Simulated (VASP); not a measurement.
Write the native input for VASP 6.6.1 that does the following.

- Task: single point
- Functional: PBE
- Potentials or basis: VASP PAW PBE potentials, release 64 (Cu_sv_GW, O_h)
- Cutoff: 1340 eV
- k mesh: 9 × 9 × 5
- Occupations: fermi-dirac, width 0.05 eV
- Spin: no spin polarisation
- Dipole correction: no
- Further INCAR settings: ALGO = Normal; EDIFF = 1e-06; NBANDS = 33

The structure of CuO lies in POSCAR:

```
CuO
1.0
    1.4552470404     -2.3694801362      0.0000000000
    1.4552470404      2.3694801362      0.0000000000
    0.0000000000      0.0000000000      5.1751280640
Cu O
2 2
Direct
    0.5000000000      0.0000000000      0.0000000000
    0.0000000000      0.5000000000      0.5000000000
    0.5000000000      0.5000000000      0.2500000000
    0.5000000000      0.5000000000      0.7500000000
```

One way to write it, as run:

INCAR

```
SYSTEM = CuO
PREC = Accurate ; ENCUT = 1340
EDIFF = 1E-6 ; ISMEAR = -1
SIGMA = 0.05 ; LREAL = .False.
LASPH = .True. ; NELM = 120
ALGO = Normal ; ISIF = 2
LWAVE = .False. ; LCHARG = .True.
GGA = PE ; LELF = .True.
LVHAR = .True. ; NBANDS = 33
GGA_COMPAT = .False.
```

KPOINTS

```
regular mesh
0
Gamma
  9 9 5
  0 0 0
```

Potentials or basis: VASP PAW PBE potentials, release 64 (Cu_sv_GW, O_h).

Run with:

```console
$ cat potpaw_PBE.64/Cu_sv_GW/POTCAR potpaw_PBE.64/O_h/POTCAR > POTCAR
$ mpirun -np 1 vasp_std > vasp.out
```

It gave:

* Pressure: 29.7 GPa
* Band gap on the k mesh: zero (bands 25 and 26 overlap by 0.47 eV)

Caveat: the cell stands under pressure; semilocal functionals underestimate gaps, and a narrow one can read as zero; semilocal functionals often make such compounds metallic where correlation or magnetic order opens a gap, which also shifts bond lengths.

It took 3.7 min on 1 thread of Intel(R) Xeon(R) 6975P-C (Granite Rapids), with other jobs on the host, peak memory 0.52 GiB.
